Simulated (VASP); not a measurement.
# NaCl (Fm-3m) in VASP: a series of runs

NaCl is run at these levels: PBEsol, RPBE; tasks: single point.

Program: VASP 6.6.1. These are calculated values, not measurements. Logs are shortened: lines on timing, memory, paths and dates and some standing lists are left out, and cuts for length are marked.

## (1) The cell of the first run

The structure is cubic, space group Fm-3m (No. 225). Conventional cell: a = 5.480 Å, b = 5.480 Å, c = 5.480 Å, α = 90.00°, β = 90.00°, γ = 90.00°. Within 3.6 Å of Na (site symmetry m-3m) lie 6 Cl at 2.74 Å. Within 3.6 Å of Cl (site symmetry m-3m) lie 6 Na at 2.74 Å.

## (2) Single point, PBEsol (strained)

INCAR reads:

```
PREC = Accurate
ENCUT = 500
EDIFF = 1E-6
ISMEAR = 0
SIGMA = 0.02
LREAL = F
LASPH = T
NELM = 120
ALGO = Normal
ISIF = 2
LWAVE = F
LCHARG = F
GGA = PS
NBANDS = 14
GGA_COMPAT = F
```

KPOINTS reads:

```
Automatic mesh
0
Gamma
  8 8 8
```

POSCAR reads:

```
NaCl
1.0
    0.0000000000      2.7401428875      2.7401428875
    2.7401428875      0.0000000000      2.7401428875
    2.7401428875      2.7401428875      0.0000000000
Na Cl
1 1
Direct
    0.0000000000      0.0000000000      0.0000000000
    0.5000000000      0.5000000000      0.5000000000
```

Potentials or basis: VASP PAW PBE potentials, release 64 (Na_pv, Cl).

Command:

```
$ cat potpaw_PBE.64/Na_pv/POTCAR potpaw_PBE.64/Cl/POTCAR > POTCAR
$ mpirun -np 1 vasp_std > vasp.out
```

OUTCAR:

```text
PREC = Accurate
   ENCUT = 500
   EDIFF = 1E-6
   ISMEAR = 0
   LREAL = F
   LASPH = T
   NELM = 120
   ISIF = 2
   GGA = PS

 ion  position               nearest neighbor table
   1  0.000  0.000  0.000-
   2  0.500  0.500  0.500-

  LATTYP: Found a face centered cubic cell.
 ALAT       =     5.4802857750

  Lattice vectors:

 A1 = (   0.0000000000,   2.7401428875,   2.7401428875)
 A2 = (   2.7401428875,   0.0000000000,   2.7401428875)
 A3 = (   2.7401428875,   2.7401428875,   0.0000000000)

Analysis of symmetry for initial positions (statically):
=====================================================================
 Subroutine PRICEL returns:
 Original cell was already a primitive cell.

 Routine SETGRP: Setting up the symmetry group for a
 face centered cubic supercell.

 Subroutine GETGRP returns: Found 48 space group operations
 (whereof 48 operations were pure point group operations)
 out of a pool of 48 trial point group operations.

The static configuration has the point symmetry O_h .

Analysis of symmetry for dynamics (positions and initial velocities):
=====================================================================
 Subroutine PRICEL returns:
 Original cell was already a primitive cell.

 Routine SETGRP: Setting up the symmetry group for a
 face centered cubic supercell.

 Subroutine GETGRP returns: Found 48 space group operations
 (whereof 48 operations were pure point group operations)
 out of a pool of 48 trial point group operations.

The dynamic configuration has the point symmetry O_h .

 Subroutine INISYM returns: Found 48 space group operations
 (whereof 48 operations are pure point group operations),
 and found     1 'primitive' translations

----------------------------------------------------------------------------------------

                                     Primitive cell

  volume of cell :      41.1481

  direct lattice vectors                    reciprocal lattice vectors
     0.000000000  2.740142887  2.740142887    -0.182472236  0.182472236  0.182472236
     2.740142887  0.000000000  2.740142887     0.182472236 -0.182472236  0.182472236
     2.740142887  2.740142887  0.000000000     0.182472236  0.182472236 -0.182472236

  length of vectors
     3.875147234  3.875147234  3.875147234     0.316051184  0.316051184  0.316051184

  position of ions in fractional coordinates (direct lattice)
     0.000000000  0.000000000  0.000000000
     0.500000000  0.500000000  0.500000000

  ion indices of the primitive-cell ions
   primitive index   ion index
                 1           1
                 2           2

----------------------------------------------------------------------------------------

 KPOINTS: Automatic mesh

Automatic generation of k-mesh.
 Grid dimensions read from file:
 generate k-points for:    8    8    8

 Generating k-lattice:

  Cartesian coordinates                     Fractional coordinates (reciprocal lattice)
    -0.022809030  0.022809030  0.022809030     0.125000000  0.000000000  0.000000000
     0.022809030 -0.022809030  0.022809030     0.000000000  0.125000000  0.000000000
     0.022809030  0.022809030 -0.022809030     0.000000000  0.000000000  0.125000000

  Length of vectors
     0.039506398  0.039506398  0.039506398

  Shift w.r.t. Gamma in fractional coordinates (k-lattice)
     0.000000000  0.000000000  0.000000000

 Subroutine IBZKPT returns following result:
 ===========================================

 Found     29 irreducible k-points:

 Following reciprocal coordinates:
            Coordinates               Weight
  0.000000  0.000000  0.000000      1.000000
  0.125000  0.000000  0.000000      8.000000
  0.250000  0.000000  0.000000      8.000000
  0.375000  0.000000  0.000000      8.000000
  0.500000  0.000000  0.000000      4.000000
  0.125000  0.125000  0.000000      6.000000
[... 16 lines left out ...]
  0.500000  0.250000  0.125000     48.000000
 -0.375000  0.250000  0.125000     24.000000
 [... further k-points ...]
   k-points           NKPTS =     29   k-points in BZ     NKDIM =     29   number of bands    NBANDS=     14
   number of dos      NEDOS =    301   number of ions     NIONS =      2
   total plane-waves  NPLWV =  21952
   dimension x,y,z NGX =    28 NGY =   28 NGZ =   28
   dimension x,y,z NGXF=    56 NGYF=   56 NGZF=   56
   ions per type =               1   1
   NGX,Y,Z   is equivalent  to a cutoff of  12.01, 12.01, 12.01 a.u.
   NGXF,Y,Z  is equivalent  to a cutoff of  24.02, 24.02, 24.02 a.u.
 SYSTEM =  unknown system
   PREC   = accura    normal or accurate (medium, high low for compatibility)
   ISTART =      0    job   : 0-new  1-cont  2-samecut
   ICHARG =      2    charge: 1-file 2-atom 10-const
   ISPIN  =      1    spin polarized calculation?
   LNONCOLLINEAR =      F non collinear calculations
   LSORBIT =      F    spin-orbit coupling
   LASPH  =      T    aspherical Exc in radial PAW
   ENCUT  =  500.0 eV  36.75 Ry    6.06 a.u.   7.07  7.07  7.07*2*pi/ulx,y,z
   NELM   =    120;   NELMIN=  2; NELMDL= -5     # of ELM steps
   EDIFF  = 0.1E-05   stopping-criterion for ELM
   LREAL  =      F    real-space projection
   EDIFFG = 0.1E-04   stopping-criterion for IOM
   NSW    =      0    number of steps for IOM
   IBRION =     -1    ionic relax: 0-MD 1-quasi-New 2-CG
   NFREE  =      0    steps in history (QN), initial steepest desc. (CG)
   ISIF   =      2    stress and relaxation
   ISYM   =      2    0-nonsym 1-usesym 2-fastsym
   POTIM  = 0.5000    time-step for ionic-motion
   TEBEG  =    0.0;   TEEND  =   0.0 temperature during run
   PSTRESS=    0.0 pullay stress
   NELECT =      14.0000    total number of electrons
   NUPDOWN=      -1.0000    fix difference up-down
   EMIN   =  10.00;   EMAX   =-10.00  energy-range for DOS
   EFERMI =   0.00;   METHOD = LEGACY
   ISMEAR =     0;   SIGMA  =   0.02  broadening in eV -4-tet -1-fermi 0-gaus
   EFERMI_NEDOS =   21; number of points for ismear=-14 and -15
   IALGO  =     38    algorithm
   IMIX   =      4    mixing-type and parameters
     AMIX     =   0.40;   BMIX     =  1.00
     AMIX_MAG =   1.60;   BMIX_MAG =  1.00
  volume/ion in A,a.u.               =      20.57       138.84
  Fermi-wavevector in a.u.,A,eV,Ry     =   1.142881  2.159732 17.771613  1.306177
  Thomas-Fermi vector in A             =   2.279578
   LORBIT       =      0    0 simple, 1 ext, 2 COOP (PROOUT), +10 PAW based schemes
   GGA     = PS    functional components
   LHFCALC =     F    Hartree Fock is set to
   AEXX    =    0.0000 exact exchange contribution
   IVDW    =     0    specifies the selected vdW correction
   LEPSILON=     F    determine dielectric tensor
   LRPA    =     F    only Hartree local field effects (RPA)
 non-spin polarized calculation
 Gauss-broadening in eV      SIGMA  =   0.02
  energy-cutoff  :      500.00
  volume of cell :       41.15
 maximum number of plane-waves:      1056
   NGX = 15   NGY = 15   NGZ = 15

 number of electron      14.0000007 magnetization

 Free energy of the ion-electron system (eV)
  ---------------------------------------------------
  ext. energy  EPLUGINS =         0.00000000
  ---------------------------------------------------
  free energy    TOTEN  =        -6.98053096 eV

  energy without entropy =       -6.98053096  energy(sigma->0) =       -6.98053096

 E-fermi :  -0.0735     XC(G=0):  -8.7195

 val. band max:       -0.2573242834   @ k =   0.0000   0.0000   0.0000
 cond. band min:       5.0092191087   @ k =   0.0000   0.0000   0.0000
 fundamental gap:      5.2665433920
 Fermi energy:        -0.0735257981

 k-point     1 :       0.0000    0.0000    0.0000
  band No.  band energies     occupation
      1     -20.7628      2.00000
      2     -20.7628      2.00000
      3     -20.7628      2.00000
      4     -13.1168      2.00000
      5      -0.2573      2.00000
      6      -0.2573      2.00000
      7      -0.2573      2.00000
      8       5.0092      0.00000
      9      10.8117      0.00000
     10      10.8117      0.00000
     11      10.8117      0.00000
     12      13.1510      0.00000
     13      13.1510      0.00000
     14      14.6604      0.00000

 k-point     2 :       0.1250    0.0000    0.0000
  band No.  band energies     occupation
      1     -20.7697      2.00000
      2     -20.7633      2.00000
      3     -20.7633      2.00000
      4     -13.0551      2.00000
      5      -0.6925      2.00000
      6      -0.3075      2.00000
      7      -0.3075      2.00000
      8       5.5494      0.00000
      9      10.2553      0.00000
     10      11.0290      0.00000
     11      11.0290      0.00000
     12      12.9103      0.00000
     13      12.9103      0.00000
     14      15.7152      0.00000

 k-point     3 :       0.2500    0.0000    0.0000
  band No.  band energies     occupation
      1     -20.7862      2.00000
      2     -20.7643      2.00000
      3     -20.7643      2.00000
      4     -12.9010      2.00000
      5      -1.5435      2.00000
      6      -0.4242      2.00000
      7      -0.4242      2.00000
      8       6.5201      0.00000
      9       9.8044      0.00000
     10      11.1875      0.00000
     11      11.1875      0.00000
     12      13.1441      0.00000
     13      13.1441      0.00000
     14      15.8799      0.00000
[... 324 lines left out ...]
 k-point    23 :       0.5000    0.2500    0.1250
  band No.  band energies     occupation
      1     -20.7962      2.00000
      2     -20.7743      2.00000
      3     -20.7680      2.00000
      4     -12.6818      2.00000
      5      -2.0585      2.00000
      6      -1.0752      2.00000
      7      -0.6895      2.00000
      8       8.0510      0.00000
      9       9.4667      0.00000
     10       9.7891      0.00000
     11      11.8722      0.00000
     12      13.7238      0.00000
     13      16.3022      0.00000
     14      16.7108      0.00000

 k-point    24 :      -0.3750    0.2500    0.1250
  band No.  band energies     occupation
      1     -20.7996      2.00000
      2     -20.7750      2.00000
      3     -20.7692      2.00000
      4     -12.6309      2.00000
      5      -2.1965      2.00000
      6      -1.1684      2.00000
      7      -0.7516      2.00000
      8       8.0982      0.00000
      9       9.5167      0.00000
     10      10.2243      0.00000
     11      11.6751      0.00000
     12      14.4081      0.00000
     13      15.8267      0.00000
     14      16.8578      0.00000

 [... further k-points ...]
[... 5 lines left out ...]
  --------------------------------------------------------------------------------------
  -------------------------------------------------------------------------------------
  Total        0.5157805      0.5157805      0.5157805     -0.0000000      0.0000000     -0.0000000
  in kB       20.0828749     20.0828749     20.0828749     -0.0000000      0.0000000     -0.0000000
  external PRESSURE =      20.0828749 kB  Pullay stress =       0.0000000 kB

 VOLUME and BASIS-vectors are now :
 -----------------------------------------------------------------------------
  energy-cutoff  :      500.00
  volume of cell :       41.15
      direct lattice vectors                 reciprocal lattice vectors
     0.000000000  2.740142887  2.740142887    -0.182472236  0.182472236  0.182472236
     2.740142887  0.000000000  2.740142887     0.182472236 -0.182472236  0.182472236
     2.740142887  2.740142887  0.000000000     0.182472236  0.182472236 -0.182472236

 POSITION                                       TOTAL-FORCE (eV/Angst)
 -----------------------------------------------------------------------------------
      0.00000      0.00000      0.00000        -0.000000      0.000000      0.000000
      2.74014      2.74014      2.74014         0.000000     -0.000000     -0.000000
 -----------------------------------------------------------------------------------
    total drift:                                0.000000      0.000000      0.000000

  FREE ENERGIE OF THE ION-ELECTRON SYSTEM (eV)
  ---------------------------------------------------
  free  energy   TOTEN  =        -6.9805309592 eV

  energy  without entropy=       -6.9805309592  energy(sigma->0) =       -6.98053096
```

It took 15 s on 1 thread of Intel Xeon Platinum 8375C at 2.90GHz (Ice Lake), shared host; peak memory 0.15 GiB.

What came out:

```yaml
Free_energy: -6.9805 eV
Pressure: 2.0 GPa
Band_gap_on_the_k_mesh: 5.27 eV
```

Caveat: the cell differs from its parent crystal (strained); the PAW data sets were made with another functional, which shifts forces and pressure a little.

[end of part 1 of 2]
